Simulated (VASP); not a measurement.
## C: single point with PBEsol+D3(BJ)

The system is C.

```
C
1.0
     1.22905    0.70959    3.28297
    -1.22905    0.70959    3.28297
     0.00000   -1.41918    3.28297
C
2
Cartesian
  0.0000 -0.0600 1.5774
  0.0000 0.0600 8.2715
```

This cell differs from its parent crystal: atoms displaced along several vibrational modes.

```
Program             : VASP 6.6.1
Task                : single point
Functional          : PBEsol
Dispersion          : D3(BJ)
Potentials or basis : VASP PAW PBE potentials, release 64 (C)
Cutoff              : 520 eV
k mesh              : 15 × 15 × 15
Occupations         : gaussian, width 0.05 eV
Spin                : no spin polarisation
```

* Pressure: 7.1 GPa
* Largest force: 7.596 eV/Å
* Dispersion energy per atom: -0.113 eV

Forces in eV/Å, atoms in the order of the input:
```
C    0.000  7.365  1.861
C    0.000 -7.365 -1.861
```

Stress tensor (GPa, compression positive):
```
-3.75  0.00  0.00
 0.00 27.97 -8.77
 0.00 -8.77 -2.85
```

It took 100 s on 1 thread of Intel(R) Xeon(R) 6975P-C (Granite Rapids) (shared host), peak memory 0.27 GiB.

Caveat: the cell differs from its parent crystal (atoms displaced along several vibrational modes); the stress differs along the axes, from -4 to 28 GPa; the PAW data sets were made with another functional, which shifts forces and pressure a little.
